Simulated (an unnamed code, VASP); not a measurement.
## One calculation of Ir, two programs

INCAR

```
SYSTEM = Ir
PREC = Accurate
ENCUT = 560
EDIFF = 1E-6
ISMEAR = 0
SIGMA = 0.15
LREAL = .FALSE.
LASPH = .TRUE.
NELM = 120
ALGO = Normal
ISIF = 2
LWAVE = .FALSE.
LCHARG = .FALSE.
GGA = PS
NBANDS = 14
GGA_COMPAT = .FALSE.
```

File KPOINTS:

```
regular mesh
0
G
  24 24 24
  0 0 0
```

The input POSCAR:

```
Ir
1.0
    0.0000000000      1.7589449499      2.2866284348
    1.7589449499      0.0000000000      2.2866284348
    1.7589449499      1.7589449499      0.0000000000
Ir
1
Direct
    0.0000000000      0.0000000000      0.0000000000
```

Input for the unnamed code:

```yaml
crystal:
  lattice:
    - [0.0, 1.7589449499, 2.2866284348]
    - [1.7589449499, 0.0, 2.2866284348]
    - [1.7589449499, 1.7589449499, 0.0]
  atoms:
    - { symbol: Ir, position: [0.0, 0.0, 0.0] }
basis:
  ecutwfc: 420
kpoints:
  mp_grid: { grid: [24, 24, 24] }
hamiltonian:
  xc: pbesol
scf:
  occupations: { method: gaussian, width: 0.15 }
output:
  forces: true
  stress: true
  eigenvalues: true
```

Alike in both runs: task single point; functional PBEsol; k mesh 24 × 24 × 24; occupations gaussian, width 0.15 eV; no spin polarisation.

|  | VASP | unnamed code |
| --- | --- | --- |
| version | VASP 6.6.1 | unnamed code |
| potentials or method | VASP PAW PBE potentials, release 64 (Ir_sv_GW) | scalar-relativistic, plane waves, PAW |
| plane-wave cutoff (eV) | 560 | 420 |
| valence electrons in the cell | 17 | 17 |

```csv
,VASP,unnamed code,unnamed code less VASP
gap on the k mesh at the Fermi level (eV),none,none,-
pressure (GPa),14.5,16.3,+1.83
"traceless stress, the component that is largest in VASP (GPa)",-53.62,-53.77,-0.148
```

VASP's potentials were made for PBE, not for PBEsol. A gap of «none» marks a metal or a gap that the smearing closes. The functional is the same, so the differences come from potentials, cutoffs and numerics.

Neither program's run includes spin-orbit coupling.

Run times:

- unnamed code: 11 s of wall time on 1 thread of an Intel Xeon Platinum 8259CL (Skylake/Cascade Lake), started by `dft run input.yaml --threads 1 --pin off --max-ram 2560MiB --backend cpu --events-out ev --progress --plain --runs-dir out`.

Each run was timed once on a host shared with other jobs, which can slow it. A time includes anything else that the run computed. The unnamed code was a development build. These times show the scale of the cost.
